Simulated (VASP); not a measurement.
# Be6N (Pm-3m) in VASP: single point with PBE

Aim: the single point of Be6N with PBE.

Everything below comes from runs of VASP 6.6.1. Logs are shortened: lines on timing, memory, paths and dates and some standing lists are left out, and cuts for length are marked.

### 1 The cell of the first run

The structure is cubic, space group Pm-3m (No. 221). The conventional cell has a = 4.122 Å, b = 4.122 Å, c = 4.122 Å, α = 90.00°, β = 90.00°, γ = 90.00°. Be (site symmetry 4/mmm) has 4 Be at 2.06 Å within 2.7 Å. Within 2.7 Å of Be (site symmetry 4/mmm) lie 4 Be at 2.06 Å and 2 N at 2.06 Å. N (site symmetry m-3m) has 6 Be at 2.06 Å within 2.7 Å.

The cell was generated, and may not be a known phase.

### 2 Single point, PBE, collinear spin, ferromagnetic start

Input file INCAR:

```
SYSTEM = Be6N
  PREC = Accurate
  ENCUT = 600
  EDIFF = 1E-6
  ISMEAR = 0
  SIGMA = 0.1
  LREAL = .False.
  LASPH = .True.
  NELM = 200
  ALGO = Normal
  ISIF = 2
  LWAVE = .False.
  LCHARG = .True.
  ISPIN = 2
  MAGMOM = 0 0 0 0 0 0 1
  LORBIT = 11
  GGA = PE
  LELF = .True.
  LVHAR = .True.
  NBANDS = 22
  GGA_COMPAT = .False.
```

Input file KPOINTS:

```
Automatic mesh
0
Gamma
  4 4 4
  0 0 0
```

Input file POSCAR:

```
Be6N
1.0
    4.1220308742      0.0000000000      0.0000000000
    0.0000000000      4.1220308742      0.0000000000
    0.0000000000      0.0000000000      4.1220308742
Be N
6 1
Direct
    0.5000000000      0.0000000000      0.0000000000
    0.0000000000      0.5000000000      0.0000000000
    0.0000000000      0.0000000000      0.5000000000
    0.0000000000      0.5000000000      0.5000000000
    0.5000000000      0.0000000000      0.5000000000
    0.5000000000      0.5000000000      0.0000000000
    0.5000000000      0.5000000000      0.5000000000
```

Potentials or basis: VASP PAW PBE potentials, release 64 (Be, N).

Run with:

```sh
> cat potpaw_PBE.64/Be/POTCAR potpaw_PBE.64/N/POTCAR > POTCAR
> mpirun -np 1 vasp_std > vasp.out
```

OUTCAR:

```text
SYSTEM = Be6N
   PREC = Accurate
   ENCUT = 600
   EDIFF = 1E-6
   ISMEAR = 0
   LREAL = .False.
   LASPH = .True.
   NELM = 200
   ISIF = 2
   ISPIN = 2
   LORBIT = 11
   GGA = PE

 ion  position               nearest neighbor table
   1  0.500  0.000  0.000-   5 2.06   6 2.06   5 2.06   6 2.06
   2  0.000  0.500  0.000-   4 2.06   6 2.06   4 2.06   6 2.06
   3  0.000  0.000  0.500-   4 2.06   5 2.06   4 2.06   5 2.06
   4  0.000  0.500  0.500-   2 2.06   3 2.06   7 2.06   2 2.06   3 2.06   7 2.06
   5  0.500  0.000  0.500-   1 2.06   3 2.06   7 2.06   1 2.06   7 2.06   3 2.06
   6  0.500  0.500  0.000-   1 2.06   2 2.06   7 2.06   7 2.06   1 2.06   2 2.06
   7  0.500  0.500  0.500-   4 2.06   5 2.06   6 2.06   6 2.06   5 2.06   4 2.06

  LATTYP: Found a simple cubic cell.
 ALAT       =     4.1220308742

  Lattice vectors:

 A1 = (   4.1220308742,   0.0000000000,   0.0000000000)
 A2 = (   0.0000000000,   4.1220308742,   0.0000000000)
 A3 = (   0.0000000000,   0.0000000000,   4.1220308742)

Analysis of symmetry for initial positions (statically):
=====================================================================
 Subroutine PRICEL returns:
 Original cell was already a primitive cell.

 Routine SETGRP: Setting up the symmetry group for a
 simple cubic supercell.

 Subroutine GETGRP returns: Found 48 space group operations
 (whereof 48 operations were pure point group operations)
 out of a pool of 48 trial point group operations.

The static configuration has the point symmetry O_h .

Analysis of symmetry for dynamics (positions and initial velocities):
=====================================================================
 Subroutine PRICEL returns:
 Original cell was already a primitive cell.

 Routine SETGRP: Setting up the symmetry group for a
 simple cubic supercell.

 Subroutine GETGRP returns: Found 48 space group operations
 (whereof 48 operations were pure point group operations)
 out of a pool of 48 trial point group operations.

The dynamic configuration has the point symmetry O_h .

Analysis of structural, dynamic, and magnetic symmetry:
=====================================================================
 Subroutine PRICEL returns:
 Original cell was already a primitive cell.

 Routine SETGRP: Setting up the symmetry group for a
 simple cubic supercell.

 Subroutine GETGRP returns: Found 48 space group operations
 (whereof 48 operations were pure point group operations)
 out of a pool of 48 trial point group operations.

The overall configuration has the point symmetry O_h .

 Subroutine INISYM returns: Found 48 space group operations
 (whereof 48 operations are pure point group operations),
 and found     1 'primitive' translations

----------------------------------------------------------------------------------------

                                     Primitive cell

  volume of cell :      70.0380

  direct lattice vectors                    reciprocal lattice vectors
     4.122030874  0.000000000  0.000000000     0.242598862  0.000000000  0.000000000
     0.000000000  4.122030874  0.000000000     0.000000000  0.242598862  0.000000000
     0.000000000  0.000000000  4.122030874     0.000000000  0.000000000  0.242598862

  length of vectors
     4.122030874  4.122030874  4.122030874     0.242598862  0.242598862  0.242598862

  position of ions in fractional coordinates (direct lattice)
     0.500000000  0.000000000  0.000000000
     0.000000000  0.500000000  0.000000000
     0.000000000  0.000000000  0.500000000
     0.000000000  0.500000000  0.500000000
     0.500000000  0.000000000  0.500000000
     0.500000000  0.500000000  0.000000000
     0.500000000  0.500000000  0.500000000

  ion indices of the primitive-cell ions
   primitive index   ion index
                 1           1
                 2           2
                 3           3
                 4           4
                 5           5
                 6           6
[... 36 lines left out ...]
  0.250000  0.250000  0.250000      8.000000
  0.500000  0.250000  0.250000     12.000000
  0.500000  0.500000  0.250000      6.000000
  0.500000  0.500000  0.500000      1.000000
   k-points           NKPTS =     10   k-points in BZ     NKDIM =     10   number of bands    NBANDS=     22
   number of dos      NEDOS =    301   number of ions     NIONS =      7
   total plane-waves  NPLWV =  46656
   dimension x,y,z NGX =    36 NGY =   36 NGZ =   36
   dimension x,y,z NGXF=    72 NGYF=   72 NGZF=   72
   ions per type =               6   1
   NGX,Y,Z   is equivalent  to a cutoff of  14.52, 14.52, 14.52 a.u.
   NGXF,Y,Z  is equivalent  to a cutoff of  29.04, 29.04, 29.04 a.u.
 SYSTEM =  Be6N
   PREC   = accura    normal or accurate (medium, high low for compatibility)
   ISTART =      0    job   : 0-new  1-cont  2-samecut
   ICHARG =      2    charge: 1-file 2-atom 10-const
   ISPIN  =      2    spin polarized calculation?
   LNONCOLLINEAR =      F non collinear calculations
   LSORBIT =      F    spin-orbit coupling
   LASPH  =      T    aspherical Exc in radial PAW
   ENCUT  =  600.0 eV  44.10 Ry    6.64 a.u.   8.23  8.23  8.23*2*pi/ulx,y,z
   NELM   =    200;   NELMIN=  2; NELMDL= -5     # of ELM steps
   EDIFF  = 0.1E-05   stopping-criterion for ELM
   LREAL  =      F    real-space projection
   EDIFFG = 0.1E-04   stopping-criterion for IOM
   NSW    =      0    number of steps for IOM
   IBRION =     -1    ionic relax: 0-MD 1-quasi-New 2-CG
   NFREE  =      0    steps in history (QN), initial steepest desc. (CG)
   ISIF   =      2    stress and relaxation
   ISYM   =      2    0-nonsym 1-usesym 2-fastsym
   POTIM  = 0.5000    time-step for ionic-motion
   TEBEG  =    0.0;   TEEND  =   0.0 temperature during run
   PSTRESS=    0.0 pullay stress
   NELECT =      17.0000    total number of electrons
   NUPDOWN=      -1.0000    fix difference up-down
   EMIN   =  10.00;   EMAX   =-10.00  energy-range for DOS
   EFERMI =   0.00;   METHOD = LEGACY
   ISMEAR =     0;   SIGMA  =   0.10  broadening in eV -4-tet -1-fermi 0-gaus
   EFERMI_NEDOS =   21; number of points for ismear=-14 and -15
   IALGO  =     38    algorithm
   IMIX   =      4    mixing-type and parameters
     AMIX     =   0.40;   BMIX     =  1.00
     AMIX_MAG =   1.60;   BMIX_MAG =  1.00
  volume/ion in A,a.u.               =      10.01        67.52
  Fermi-wavevector in a.u.,A,eV,Ry     =   1.021206  1.929799 14.188986  1.042861
  Thomas-Fermi vector in A             =   2.154818
   LORBIT       =     11    0 simple, 1 ext, 2 COOP (PROOUT), +10 PAW based schemes
   GGA     = PE    functional components
   LHFCALC =     F    Hartree Fock is set to
   AEXX    =    0.0000 exact exchange contribution
   IVDW    =     0    specifies the selected vdW correction
   LEPSILON=     F    determine dielectric tensor
   LRPA    =     F    only Hartree local field effects (RPA)
 spin polarized calculation
 Gauss-broadening in eV      SIGMA  =   0.10
  energy-cutoff  :      600.00
  volume of cell :       70.04
 maximum number of plane-waves:      2360
 NGX is ok and might be reduce to    36

 number of electron      17.0000001 magnetization       0.2505295

 Free energy of the ion-electron system (eV)
  ---------------------------------------------------
  ext. energy  EPLUGINS =         0.00000000
  ---------------------------------------------------
  free energy    TOTEN  =       -22.38196901 eV

  energy without entropy =      -22.35256974  energy(sigma->0) =      -22.36726937

 E-fermi :   4.4413     XC(G=0):  -9.9152

 val. band max:        4.4206162839   @ k =   0.2500   0.2500   0.0000
 cond. band min:       4.4445586303   @ k =   0.5000   0.2500   0.0000
 fundamental gap:      0.0239423464
 Fermi energy:         4.4412901835

 spin component 1

 k-point     1 :       0.0000    0.0000    0.0000
  band No.  band energies     occupation
      1     -10.1166      1.00000
      2      -2.1128      1.00000
      3      -0.9318      1.00000
      4      -0.9318      1.00000
      5      -0.9318      1.00000
      6       3.5990      1.00000
[... 206 lines left out ...]
      6       0.4464      1.00000
[... 12 lines left out ...]
     19      12.2381      0.00000
     20      12.2381      0.00000
 Fermi energy:         4.4412901835

 spin component 2

 k-point     1 :       0.0000    0.0000    0.0000
  band No.  band energies     occupation
      1     -10.0413      1.00000
      2      -2.0460      1.00000
      3      -0.8712      1.00000
      4      -0.8712      1.00000
      5      -0.8712      1.00000
      6       3.6801      1.00000
[... 206 lines left out ...]
      6       0.5151      1.00000
[... 12 lines left out ...]
     19      12.2766      0.00000
     20      12.2766      0.00000
 [bands above 20 left out]

------------------------ aborting loop because EDIFF is reached ----------------------------------------

  FORCE on cell =-STRESS in cart. coord.  units (eV):
  Direction    XX          YY          ZZ          XY          YZ          ZX
  --------------------------------------------------------------------------------------
  -------------------------------------------------------------------------------------
  Total        0.0192656      0.0192656      0.0192656     -0.0000000      0.0000000     -0.0000000
  in kB        0.4407162      0.4407162      0.4407162     -0.0000000      0.0000000     -0.0000000
  external PRESSURE =       0.4407162 kB  Pullay stress =       0.0000000 kB

 VOLUME and BASIS-vectors are now :
 -----------------------------------------------------------------------------
  energy-cutoff  :      600.00
  volume of cell :       70.04
      direct lattice vectors                 reciprocal lattice vectors
     4.122030874  0.000000000  0.000000000     0.242598862  0.000000000  0.000000000
     0.000000000  4.122030874  0.000000000     0.000000000  0.242598862  0.000000000
     0.000000000  0.000000000  4.122030874     0.000000000  0.000000000  0.242598862

 POSITION                                       TOTAL-FORCE (eV/Angst)
 -----------------------------------------------------------------------------------
      2.06102      0.00000      0.00000         0.000000      0.000000      0.000000
      0.00000      2.06102      0.00000         0.000000      0.000000      0.000000
      0.00000      0.00000      2.06102         0.000000      0.000000      0.000000
      0.00000      2.06102      2.06102         0.000000      0.000000      0.000000
      2.06102      0.00000      2.06102         0.000000      0.000000      0.000000
      2.06102      2.06102      0.00000         0.000000      0.000000      0.000000
      2.06102      2.06102      2.06102         0.000000      0.000000      0.000000
 -----------------------------------------------------------------------------------
    total drift:                                0.000000      0.000000      0.000000

  FREE ENERGIE OF THE ION-ELECTRON SYSTEM (eV)
  ---------------------------------------------------
  free  energy   TOTEN  =       -22.3819690073 eV

  energy  without entropy=      -22.3525697394  energy(sigma->0) =      -22.36726937

 total charge

# of ion       s       p       d       tot
------------------------------------------
    1        0.493   0.516   0.000   1.009
    2        0.493   0.516   0.000   1.009
    3        0.493   0.516   0.000   1.009
    4        0.417   0.602   0.000   1.019
    5        0.417   0.602   0.000   1.019
    6        0.417   0.602   0.000   1.019
    7        1.329   2.178   0.000   3.507
--------------------------------------------------
tot          4.060   5.531   0.000   9.591

 magnetization (x)

# of ion       s       p       d       tot
------------------------------------------
    1        0.004   0.018   0.000   0.022
    2        0.004   0.018   0.000   0.022
    3        0.004   0.018   0.000   0.022
    4        0.008   0.015   0.000   0.023
    5        0.008   0.015   0.000   0.023
    6        0.008   0.015   0.000   0.023
    7        0.001   0.042   0.000   0.043
--------------------------------------------------
tot          0.037   0.140   0.000   0.177
```

Run time: 28 s. Hardware: 1 thread of Intel Xeon (Emerald Rapids), shared host; peak memory 0.24 GiB.

What came out:

```yaml
Free_energy: -22.3820 eV
Pressure: 0.0 GPa
Net_moment: 0.25 μB per cell
Site_moments: Be +0.02; N +0.04 μB
Valence_electrons_inside_the_program's_atomic_spheres: Be 1.01, 1.02 (each value once); N 3.51
```

Levels at points of the mesh, in eV from the Fermi level:
Spin up:
```tsv
k point	band 6	band 7	band 8	band 9	band 10	band 11
(0.00, 0.00, 0.00)	-0.84	-0.84	0.04	0.04	0.04	1.06
(0.50, 0.00, 0.00)	-1.56	-1.56	-1.26	-0.13	0.04	0.98
(0.50, 0.50, 0.00)	-2.60	-0.72	-0.72	-0.21	-0.21	2.63
(0.50, 0.50, 0.50)	-3.99	-3.99	-2.38	1.46	1.46	1.46
```
Spin down:
```
           k point  band 6  band 7  band 8  band 9  band 10  band 11
(0.00, 0.00, 0.00)   -0.76   -0.76    0.12    0.12     0.12     1.15
(0.50, 0.00, 0.00)   -1.49   -1.49   -1.20   -0.04     0.12     1.07
(0.50, 0.50, 0.00)   -2.52   -0.64   -0.64   -0.13    -0.13     2.67
(0.50, 0.50, 0.50)   -3.93   -3.93   -2.37    1.55     1.55     1.55
```

Caveat: the k points lie up to 0.38 Å⁻¹ apart.
